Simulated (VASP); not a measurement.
# Ga13B3As16 (P1) in VASP: settings compared

Aim: see how the results for Ga13B3As16 move with the level of theory and the settings. Levels: PBEsol, r2SCAN. Tasks: single point, relaxation of volume and atoms at fixed shape.

Program: VASP 6.6.1. These are calculated values, not measurements. Logs are shortened: lines on timing, memory, paths and dates and some standing lists are left out, and cuts for length are marked.

### Step 1. The cell of the first run

The typed cell holds 64 atoms: a = 10.981 Å, b = 10.981 Å, c = 10.981 Å, α = 90.00°, β = 90.00°, γ = 90.00°.

### Step 2. Single point, PBEsol

Contents of INCAR:

```
SYSTEM = Ga13B3As16
ALGO     = Normal         ! electronic algorithm
EDIFF    = 1E-6           ! SCF threshold, eV
ENCUT    = 520            ! plane-wave cutoff, eV
GGA      = PS             ! functional
ISIF     = 2              ! what is computed and relaxed
ISMEAR   = -1             ! smearing method
ISYM     = 0            
LASPH    = .TRUE.         ! aspherical terms in the spheres
LCHARG   = .FALSE.        ! write CHGCAR
LREAL    = Auto         
LUSENCCL = .FALSE.      
LWAVE    = .FALSE.        ! write WAVECAR
NBANDS   = 296            ! bands
NELM     = 100            ! most SCF steps
PREC     = Accurate       ! precision mode
SIGMA    = 0.05           ! smearing width, eV
```

Contents of KPOINTS:

```
Automatic mesh
0
Gamma
  1 1 1
  0.25 0.25 0.25
```

Contents of POSCAR:

```
Ga13B3As16
1.0
   10.9805988815      0.0000000000      0.0000000000
    0.0000000000     10.9805988815      0.0000000000
    0.0000000000      0.0000000000     10.9805988815
Ga B As
26 6 32
Direct
    0.9982480000      0.0020650000      0.0131890000
    0.0040520000      0.9959260000      0.4912300000
    0.0011930000      0.5003650000      0.0002440000
    0.0060160000      0.5049530000      0.5003600000
    0.4989570000      0.9951360000      0.0042100000
    0.4961740000      0.5081210000      0.5060490000
    0.2554950000      0.2498500000      0.0082720000
    0.2536810000      0.2387510000      0.4955970000
    0.2586180000      0.7515740000      0.0007170000
    0.7454280000      0.2496720000      0.0062850000
    0.7436640000      0.2405150000      0.4953560000
    0.7406800000      0.7508950000      0.9983280000
    0.7426800000      0.7580720000      0.5012520000
    0.2573320000      0.9928450000      0.7419960000
    0.2551280000      0.5066910000      0.2490280000
    0.2575610000      0.5084170000      0.7486300000
    0.7380390000      0.9942180000      0.7440290000
    0.7453440000      0.4989380000      0.2441080000
    0.7425530000      0.5055640000      0.7563390000
    0.0013670000      0.2379410000      0.2527640000
    0.9965170000      0.2514820000      0.7512890000
    0.0018030000      0.7601550000      0.2577430000
    0.0088120000      0.7522660000      0.7454970000
    0.4991500000      0.2429970000      0.2495130000
    0.5011160000      0.2486410000      0.7490880000
    0.4980520000      0.7544400000      0.2520170000
    0.4963080000      0.9880760000      0.4902840000
    0.4999190000      0.5047200000      0.9922910000
    0.2617180000      0.7577810000      0.4969880000
    0.2577410000      0.9905850000      0.2608750000
    0.7411750000      0.9991120000      0.2548730000
    0.4966730000      0.7466190000      0.7445310000
    0.1469300000      0.1084500000      0.1484780000
    0.1221040000      0.1231530000      0.6246840000
    0.1232450000      0.6304420000      0.1246400000
    0.1466970000      0.6456450000      0.6092630000
    0.6367850000      0.1094220000      0.1378730000
    0.6032830000      0.1070110000      0.6064560000
    0.6071150000      0.6132100000      0.1111340000
    0.6126660000      0.6407040000      0.6381360000
    0.3910960000      0.3924530000      0.1120080000
    0.3734260000      0.3714460000      0.6227420000
    0.3636110000      0.8866670000      0.1403400000
    0.3875070000      0.8609790000      0.6104330000
    0.8796580000      0.3709670000      0.1265550000
    0.8683180000      0.3764650000      0.6237040000
    0.8536010000      0.8864820000      0.1433110000
    0.8778760000      0.8757160000      0.6237590000
    0.3753380000      0.0956610000      0.3748960000
    0.3761300000      0.1231040000      0.8758350000
    0.3663050000      0.6409690000      0.3881930000
    0.3987010000      0.6293720000      0.8733650000
    0.8599440000      0.1065500000      0.3607730000
    0.8676840000      0.1226940000      0.8748900000
    0.8696650000      0.6273090000      0.3753800000
    0.8788880000      0.6297040000      0.8745740000
    0.1287190000      0.3711770000      0.3723220000
    0.1285360000      0.3760130000      0.8750010000
    0.1552410000      0.8753790000      0.3796590000
    0.1268910000      0.8771870000      0.8782420000
    0.6194560000      0.3777790000      0.3768910000
    0.6120630000      0.3855480000      0.8894930000
    0.6242360000      0.8957430000      0.3737270000
    0.6034230000      0.8596520000      0.8590970000
```

Potentials or basis: VASP PAW PBE potentials, release 64 (Ga_d, B, As).

On the command line:

```
cat potpaw_PBE.64/Ga_d/POTCAR potpaw_PBE.64/B/POTCAR potpaw_PBE.64/As/POTCAR > POTCAR
mpirun -np 1 vasp_std > vasp.out
```

OUTCAR:

```text
SYSTEM = Ga13B3As16
   EDIFF = 1E-6
   ENCUT = 520
   GGA = PS
   ISIF = 2
   ISMEAR = -1
   ISYM = 0
   LASPH = .TRUE.
   LREAL = Auto
   NELM = 100
   PREC = Accurate

 ion  position               nearest neighbor table
   1  0.998  0.002  0.013-  60 2.46  54 2.47  47 2.48  33 2.50
   2  0.004  0.996  0.491-  34 2.40  48 2.40  59 2.45  53 2.46
   3  0.001  0.500  0.000-  35 2.39  58 2.39  45 2.39  56 2.39
   4  0.006  0.505  0.500-  55 2.44  57 2.44  46 2.47  36 2.49
   5  0.499  0.995  0.004-  50 2.40  43 2.42  37 2.45  64 2.46
   6  0.496  0.508  0.506-  42 2.39  51 2.42  40 2.42  61 2.43
[... 56 lines left out ...]
  63  0.624  0.896  0.374-  27 2.15  31 2.15  13 2.44  26 2.47
  64  0.603  0.860  0.859-  32 2.12  17 2.44  12 2.46   5 2.46

IMPORTANT INFORMATION: All symmetrisations will be switched off!
NOSYMM: (Re-)initialisation of all symmetry stuff for point group C_1.

----------------------------------------------------------------------------------------

                                     Primitive cell

  volume of cell :    1323.9698

  direct lattice vectors                    reciprocal lattice vectors
    10.980598882  0.000000000  0.000000000     0.091069714  0.000000000  0.000000000
     0.000000000 10.980598882  0.000000000     0.000000000  0.091069714  0.000000000
     0.000000000  0.000000000 10.980598882     0.000000000  0.000000000  0.091069714

  length of vectors
    10.980598882 10.980598882 10.980598882     0.091069714  0.091069714  0.091069714

  position of ions in fractional coordinates (direct lattice)
     0.998248000  0.002065000  0.013189000
     0.004052000  0.995926000  0.491230000
     0.001193000  0.500365000  0.000244000
     0.006016000  0.504953000  0.500360000
     0.498957000  0.995136000  0.004210000
     0.496174000  0.508121000  0.506049000
[... 56 lines left out ...]
     0.624236000  0.895743000  0.373727000
     0.603423000  0.859652000  0.859097000

  ion indices of the primitive-cell ions
   primitive index   ion index
                 1           1
                 2           2
                 3           3
                 4           4
                 5           5
                 6           6
[... 56 lines left out ...]
                63          63
                64          64

----------------------------------------------------------------------------------------

 KPOINTS: Automatic mesh

Automatic generation of k-mesh.
 Grid dimensions read from file:
 generate k-points for:    1    1    1

 Generating k-lattice:

  Cartesian coordinates                     Fractional coordinates (reciprocal lattice)
     0.091069714  0.000000000  0.000000000     1.000000000  0.000000000  0.000000000
     0.000000000  0.091069714  0.000000000     0.000000000  1.000000000  0.000000000
     0.000000000  0.000000000  0.091069714     0.000000000  0.000000000  1.000000000

  Length of vectors
     0.091069714  0.091069714  0.091069714

  Shift w.r.t. Gamma in fractional coordinates (k-lattice)
     0.250000000  0.250000000  0.250000000

 Subroutine IBZKPT returns following result:
 ===========================================

 Found      4 irreducible k-points:

 Following reciprocal coordinates:
            Coordinates               Weight
  0.250000  0.250000  0.250000      2.000000
 -0.250000  0.250000  0.250000      2.000000
 -0.250000 -0.250000  0.250000      2.000000
  0.250000 -0.250000  0.250000      2.000000
   k-points           NKPTS =      4   k-points in BZ     NKDIM =      4   number of bands    NBANDS=    296
   number of dos      NEDOS =    301   number of ions     NIONS =     64
   total plane-waves  NPLWV = 592704
   dimension x,y,z NGX =    84 NGY =   84 NGZ =   84
   dimension x,y,z NGXF=   168 NGYF=  168 NGZF=  168
   ions per type =              26   6  32
   NGX,Y,Z   is equivalent  to a cutoff of  12.72, 12.72, 12.72 a.u.
   NGXF,Y,Z  is equivalent  to a cutoff of  25.44, 25.44, 25.44 a.u.
 SYSTEM =  Ga13B3As16
   PREC   = accura    normal or accurate (medium, high low for compatibility)
   ISTART =      0    job   : 0-new  1-cont  2-samecut
   ICHARG =      2    charge: 1-file 2-atom 10-const
   ISPIN  =      1    spin polarized calculation?
   LNONCOLLINEAR =      F non collinear calculations
   LSORBIT =      F    spin-orbit coupling
   LASPH  =      T    aspherical Exc in radial PAW
   ENCUT  =  520.0 eV  38.22 Ry    6.18 a.u.  20.42 20.42 20.42*2*pi/ulx,y,z
   NELM   =    100;   NELMIN=  2; NELMDL= -5     # of ELM steps
   EDIFF  = 0.1E-05   stopping-criterion for ELM
   LREAL  =      T    real-space projection
   EDIFFG = 0.1E-04   stopping-criterion for IOM
   NSW    =      0    number of steps for IOM
   IBRION =     -1    ionic relax: 0-MD 1-quasi-New 2-CG
   NFREE  =      0    steps in history (QN), initial steepest desc. (CG)
   ISIF   =      2    stress and relaxation
   ISYM   =      0    0-nonsym 1-usesym 2-fastsym
   POTIM  = 0.5000    time-step for ionic-motion
   TEBEG  =    0.0;   TEEND  =   0.0 temperature during run
   PSTRESS=    0.0 pullay stress
   NELECT =     516.0000    total number of electrons
   NUPDOWN=      -1.0000    fix difference up-down
   EMIN   =  10.00;   EMAX   =-10.00  energy-range for DOS
   EFERMI =   0.00;   METHOD = LEGACY
   ISMEAR =    -1;   SIGMA  =   0.05  broadening in eV -4-tet -1-fermi 0-gaus
   EFERMI_NEDOS =   21; number of points for ismear=-14 and -15
   IALGO  =     38    algorithm
   IMIX   =      4    mixing-type and parameters
     AMIX     =   0.40;   BMIX     =  1.00
     AMIX_MAG =   1.60;   BMIX_MAG =  1.00
  volume/ion in A,a.u.               =      20.69       139.60
  Fermi-wavevector in a.u.,A,eV,Ry     =   1.195819  2.259770 19.456094  1.429983
  Thomas-Fermi vector in A             =   2.331775
   LORBIT       =      0    0 simple, 1 ext, 2 COOP (PROOUT), +10 PAW based schemes
   GGA     = PS    functional components
   LHFCALC =     F    Hartree Fock is set to
   AEXX    =    0.0000 exact exchange contribution
   IVDW    =     0    specifies the selected vdW correction
   LEPSILON=     F    determine dielectric tensor
   LRPA    =     F    only Hartree local field effects (RPA)
 non-spin polarized calculation
  energy-cutoff  :      520.00
  volume of cell :     1323.97
 maximum number of plane-waves:     35643
 NGX is ok and might be reduce to    84

 number of electron     515.9999959 magnetization

 Free energy of the ion-electron system (eV)
  ---------------------------------------------------
  ext. energy  EPLUGINS =         0.00000000
  ---------------------------------------------------
  free energy    TOTEN  =      -304.70798444 eV

  energy without entropy =     -304.70794949  energy(sigma->0) =     -304.70796696

 E-fermi :   4.6340     XC(G=0):  -9.9713

 val. band max:        4.0753623296   @ k =   0.2500   0.2500   0.2500
 cond. band min:       5.1582707583   @ k =  -0.2500   0.2500   0.2500
 fundamental gap:      1.0829084287
 Fermi energy:         4.6340448779

 k-point     1 :       0.2500    0.2500    0.2500
  band No.  band energies     occupation
      1     -10.7507      2.00000
      2     -10.7480      2.00000
      3     -10.7385      2.00000
      4     -10.7330      2.00000
      5     -10.7301      2.00000
      6     -10.7245      2.00000
[... 262 lines left out ...]
    269       6.3399      0.00000
    270       6.3842      0.00000

 k-point     2 :      -0.2500    0.2500    0.2500
  band No.  band energies     occupation
      1     -10.7507      2.00000
      2     -10.7481      2.00000
      3     -10.7385      2.00000
      4     -10.7332      2.00000
      5     -10.7303      2.00000
      6     -10.7239      2.00000
[... 262 lines left out ...]
    269       6.3143      0.00000
    270       6.3884      0.00000

 k-point     3 :      -0.2500   -0.2500    0.2500
  band No.  band energies     occupation
      1     -10.7507      2.00000
      2     -10.7481      2.00000
      3     -10.7381      2.00000
      4     -10.7330      2.00000
      5     -10.7305      2.00000
      6     -10.7240      2.00000
[... 262 lines left out ...]
    269       6.2708      0.00000
    270       6.3350      0.00000

 k-point     4 :       0.2500   -0.2500    0.2500
  band No.  band energies     occupation
      1     -10.7506      2.00000
      2     -10.7481      2.00000
      3     -10.7381      2.00000
      4     -10.7330      2.00000
      5     -10.7307      2.00000
      6     -10.7238      2.00000
[... 262 lines left out ...]
    269       6.2601      0.00000
    270       6.3600      0.00000
 [bands above 270 left out]

------------------------ aborting loop because EDIFF is reached ----------------------------------------

  FORCE on cell =-STRESS in cart. coord.  units (eV):
  Direction    XX          YY          ZZ          XY          YZ          ZX
  --------------------------------------------------------------------------------------
  -------------------------------------------------------------------------------------
  Total        2.6468905      2.5745975      0.4086440     -0.1204645      1.2865393     -0.3090490
  in kB        3.2030850      3.1156011      0.4945129     -0.1457779      1.5568815     -0.3739899
  external PRESSURE =       2.2710664 kB  Pullay stress =       0.0000000 kB

 VOLUME and BASIS-vectors are now :
 -----------------------------------------------------------------------------
  energy-cutoff  :      520.00
  volume of cell :     1323.97
      direct lattice vectors                 reciprocal lattice vectors
    10.980598882  0.000000000  0.000000000     0.091069714  0.000000000  0.000000000
     0.000000000 10.980598882  0.000000000     0.000000000  0.091069714  0.000000000
     0.000000000  0.000000000 10.980598882     0.000000000  0.000000000  0.091069714

 POSITION                                       TOTAL-FORCE (eV/Angst)
 -----------------------------------------------------------------------------------
     10.96136      0.02267      0.14482         0.024346     -0.034491      0.010277
      0.04449     10.93586      5.39400        -0.044652      0.006513     -0.012255
      0.01310      5.49431      0.00268        -0.018817     -0.000566     -0.009322
      0.06606      5.54469      5.49425         0.023972      0.007123     -0.032994
      5.47885     10.92719      0.04623         0.035647     -0.041957     -0.009962
      5.44829      5.57947      5.55672        -0.017126     -0.001864      0.004215
[... 56 lines left out ...]
      6.85449      9.83579      4.10375        -0.060251     -0.084172     -0.103783
      6.62595      9.43949      9.43340         0.054222      0.108181      0.056358
 -----------------------------------------------------------------------------------
    total drift:                               -0.003864     -0.004868      0.034657

  FREE ENERGIE OF THE ION-ELECTRON SYSTEM (eV)
  ---------------------------------------------------
  free  energy   TOTEN  =      -304.7079844367 eV

  energy  without entropy=     -304.7079494897  energy(sigma->0) =     -304.70796696
```

Run time: 5.8 min. Hardware: 1 × NVIDIA H100 80GB with 1 thread of AMD EPYC 7R13 (Zen 3), shared host; peak memory 2.4 GiB.

What came out:

- Free energy: -304.7080 eV
- Pressure: 0.2 GPa
- Largest force: 0.180 eV/Å
- Band gap on the k mesh: 1.08 eV

Forces in eV/Å, atoms in the order of the input:
```
Ga   0.024 -0.034  0.010
Ga  -0.045  0.007 -0.012
Ga  -0.019 -0.001 -0.009
Ga   0.024  0.007 -0.033
Ga   0.036 -0.042 -0.010
Ga  -0.017 -0.002  0.004
Ga  -0.003  0.018 -0.052
Ga  -0.012 -0.001 -0.016
Ga  -0.035  0.018  0.033
Ga  -0.006 -0.021 -0.047
Ga  -0.026 -0.030 -0.004
Ga  -0.042  0.024  0.020
Ga   0.023 -0.048 -0.027
Ga  -0.015  0.012 -0.009
Ga  -0.041  0.017  0.046
Ga   0.029 -0.006  0.010
Ga  -0.039  0.008 -0.007
Ga  -0.019 -0.004 -0.011
Ga   0.034 -0.039 -0.038
Ga  -0.023  0.008 -0.019
Ga  -0.018 -0.024 -0.015
Ga   0.067  0.002 -0.016
Ga  -0.028 -0.034  0.008
Ga  -0.030  0.005 -0.002
Ga  -0.030 -0.008  0.000
Ga   0.054  0.016 -0.020
B    0.004  0.069  0.068
B    0.051  0.040  0.067
B    0.118  0.045  0.091
B    0.088  0.051  0.071
B    0.086  0.040  0.031
B    0.001  0.098  0.044
As  -0.050 -0.071 -0.049
As  -0.007  0.042  0.012
As   0.030  0.028  0.024
As  -0.058 -0.045 -0.062
As  -0.014 -0.076 -0.048
As   0.024  0.058  0.052
As   0.079  0.070  0.061
As  -0.043 -0.043 -0.041
As  -0.015 -0.014 -0.051
As   0.048  0.008  0.005
As  -0.084 -0.029 -0.028
As   0.039 -0.020  0.002
As   0.036  0.002  0.006
As   0.014 -0.007  0.027
As  -0.072 -0.030 -0.025
As   0.041 -0.001 -0.009
As   0.050  0.015  0.020
As   0.013  0.000 -0.015
As  -0.087 -0.056 -0.051
As  -0.049 -0.083 -0.066
As   0.075  0.066  0.086
As  -0.023  0.018  0.024
As  -0.021  0.046  0.016
As   0.036 -0.005 -0.001
As  -0.012  0.029  0.060
As   0.018  0.008  0.023
As  -0.101 -0.106 -0.104
As   0.010  0.027  0.035
As  -0.015 -0.014  0.018
As  -0.048 -0.031 -0.027
As  -0.060 -0.084 -0.104
As   0.054  0.108  0.056
```

Caveat: the PAW data sets were made with another functional, which shifts forces and pressure a little; a shifted mesh leaves out Γ, where band edges can lie. A k mesh can miss the band edges.

### Step 3. Single point, r2SCAN

POSCAR, as its differences from that of step 2:

```diff
@@ -2,5 +2,5 @@
 1.0
-   10.9805988815      0.0000000000      0.0000000000
-    0.0000000000     10.9805988815      0.0000000000
-    0.0000000000      0.0000000000     10.9805988815
+   10.9805990000      0.0000000000      0.0000000000
+    0.0000000000     10.9805990000      0.0000000000
+    0.0000000000      0.0000000000     10.9805990000
 Ga B As
```

Contents of INCAR.step1:

```
PREC = Accurate
ENCUT = 520
ISMEAR = -1
SIGMA = 0.05
LREAL = Auto
LASPH = T
NELM = 60
NBANDS = 296
ISYM = 0
GGA = PE
ALGO = Normal
EDIFF = 1E-4
LWAVE = T
LCHARG = F
LUSENCCL = F
```

Contents of INCAR.step2:

```
PREC = Accurate
ENCUT = 520
EDIFF = 1E-7
ISMEAR = -1
SIGMA = 0.05
LREAL = Auto
LASPH = T
NELM = 60
ALGO = Normal
ISIF = 2
LWAVE = F
LCHARG = T
METAGGA = R2SCAN
LMIXTAU = T
LELF = T
LVHAR = T
NBANDS = 296
ISYM = 0
ISTART = 1
LUSENCCL = F
```

KPOINTS is that of step 2.

Potentials or basis: VASP PAW PBE potentials, release 64 (Ga_d, B, As).

On the command line:

```
cat potpaw_PBE.64/Ga_d/POTCAR potpaw_PBE.64/B/POTCAR potpaw_PBE.64/As/POTCAR > POTCAR
cp INCAR.step1 INCAR
mpirun -np 1 vasp_std > vasp.out
cp INCAR.step2 INCAR
mpirun -np 1 vasp_std > vasp.out
```

It took 15 min on 1 × NVIDIA H100 80GB with 1 thread of AMD EPYC 7R13 (Zen 3), shared host; peak memory 2.6 GiB.

The run converged. Its results:

```
Free energy            : -831.6635 eV
Pressure               : 0.7 GPa
Largest force          : 0.284 eV/Å
Band gap on the k mesh : 1.43 eV
```

Forces in eV/Å, atoms in the order of the input:
```
Ga   0.041 -0.055 -0.017
Ga  -0.041  0.002  0.027
Ga  -0.034 -0.001 -0.012
Ga   0.011  0.022 -0.067
Ga   0.025 -0.049 -0.002
Ga  -0.038 -0.022  0.007
Ga   0.022  0.026 -0.093
Ga  -0.015  0.008 -0.006
Ga  -0.070  0.026  0.042
Ga  -0.004 -0.025 -0.049
Ga  -0.037 -0.033 -0.031
Ga  -0.053  0.000  0.024
Ga   0.060 -0.058 -0.027
Ga  -0.045  0.042  0.027
Ga  -0.047  0.012  0.062
Ga   0.038 -0.031  0.012
Ga  -0.032 -0.012 -0.019
Ga  -0.037  0.001  0.004
Ga   0.065 -0.023 -0.041
Ga  -0.022  0.025 -0.022
Ga  -0.023 -0.041 -0.030
Ga   0.052 -0.024 -0.040
Ga  -0.040 -0.022  0.005
Ga   0.023  0.028  0.013
Ga  -0.089  0.000  0.008
Ga   0.034  0.041 -0.028
B    0.031  0.089  0.050
B    0.089  0.033  0.089
B    0.152  0.022  0.079
B    0.121  0.034  0.078
B    0.104  0.067  0.024
B    0.073  0.079  0.057
As  -0.148  0.001 -0.116
As   0.005  0.044 -0.008
As   0.047  0.017  0.028
As  -0.136 -0.111  0.011
As  -0.079 -0.018 -0.097
As   0.106  0.134  0.132
As   0.160  0.138  0.120
As  -0.012 -0.100 -0.090
As  -0.110 -0.088  0.000
As   0.063  0.025  0.014
As  -0.023 -0.095 -0.081
As  -0.046  0.037  0.057
As   0.017  0.004 -0.004
As   0.028 -0.018  0.045
As  -0.008 -0.089 -0.087
As   0.030 -0.009 -0.018
As   0.040  0.130  0.021
As   0.025  0.002 -0.009
As  -0.038 -0.106 -0.108
As  -0.197 -0.104 -0.078
As   0.142  0.140  0.153
As  -0.024  0.040  0.037
As  -0.011  0.058  0.018
As   0.023 -0.020  0.003
As  -0.017  0.028  0.072
As  -0.002  0.017  0.033
As  -0.235 -0.103 -0.123
As   0.021  0.008  0.021
As  -0.008 -0.026  0.012
As   0.011 -0.073 -0.092
As  -0.069 -0.210 -0.107
As   0.131  0.186  0.116
```

Stress tensor (GPa, compression positive):
```
 0.74 -0.01 -0.04
-0.01  0.75  0.16
-0.04  0.16  0.46
```

Levels at points of the mesh, in eV from the valence-band top:
```
           k point  band 255  band 256  band 257  band 258  band 259  band 260  band 261  band 262
(0.25, 0.25, 0.25)     -0.56     -0.52     -0.08      0.00      1.46      1.85      1.95      1.99
```

Caveat: the PAW data sets were made with another functional, which shifts forces and pressure a little; a shifted mesh leaves out Γ, where band edges can lie. A k mesh can miss the band edges.

(Continued in part 2 of 2.)
